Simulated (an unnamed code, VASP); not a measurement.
# Al2Cu in VASP and in the unnamed code

```
CELL_PARAMETERS angstrom
-3.11695 3.11695 2.31920
3.11695 -3.11695 2.31920
3.11695 3.11695 -2.31920
ATOMIC_POSITIONS crystal
Al 0.15872 0.65872 0.81744
Al 0.65872 0.84128 0.50000
Al 0.84128 0.34128 0.18256
Al 0.34128 0.15872 0.50000
Cu 0.75000 0.75000 0.00000
Cu 0.25000 0.25000 0.00000
```

Alike in both runs: task single point; functional PBE; k mesh 10 × 10 × 10; occupations gaussian, width 0.15 eV; no spin polarisation.

|  | VASP | unnamed code |
| --- | --- | --- |
| version | VASP 6.6.1 | unnamed code |
| potentials or method | VASP PAW PBE potentials, release 64 (Al, Cu) | scalar-relativistic, plane waves, PAW |
| plane-wave cutoff (eV) | 520 | 520 |
| valence electrons in the cell | 34 | 50 |

The unnamed code gave:

| Item | Value |
| --- | --- |
| gap on the k mesh at the Fermi level (eV) | none |
| pressure (GPa) | -0.2 |
| traceless stress, the component that is largest in VASP (GPa) | 8.09 |
| rms of the force components (eV/Å) | 0.088 |

Estimate VASP's values.

gap on the k mesh at the Fermi level (eV): none; pressure (GPa): 0.0; traceless stress, the component that is largest in VASP (GPa): 8.07; rms of the force components (eV/Å): 0.090.

Atom by atom the forces differ by 0.002 eV/Å (rms over components). A gap of «none» marks a metal or a gap that the smearing closes. VASP's potentials hold 34 valence electrons a cell and the unnamed code's 50, so a difference there can come from the potentials and not from the codes.

Run times:

|  | VASP | unnamed code |
| --- | --- | --- |
| wall time | not given | 4.4 s |
| run on | 1 core | 4 threads |
| processor | AMD EPYC 7R13 (Zen 3) | Intel Xeon 6975P-C (Granite Rapids) |
| launch command | `mpirun -np 1 vasp_std > vasp.out` | `dft run input.yaml --threads 4 --pin off --max-ram 8192MiB --backend cpu --events-out ev --progress --plain --runs-dir out` |

Each run was timed once on a host shared with other jobs, which can slow it. A time includes anything else that the run computed. The unnamed code was a development build. These times show the scale of the cost.
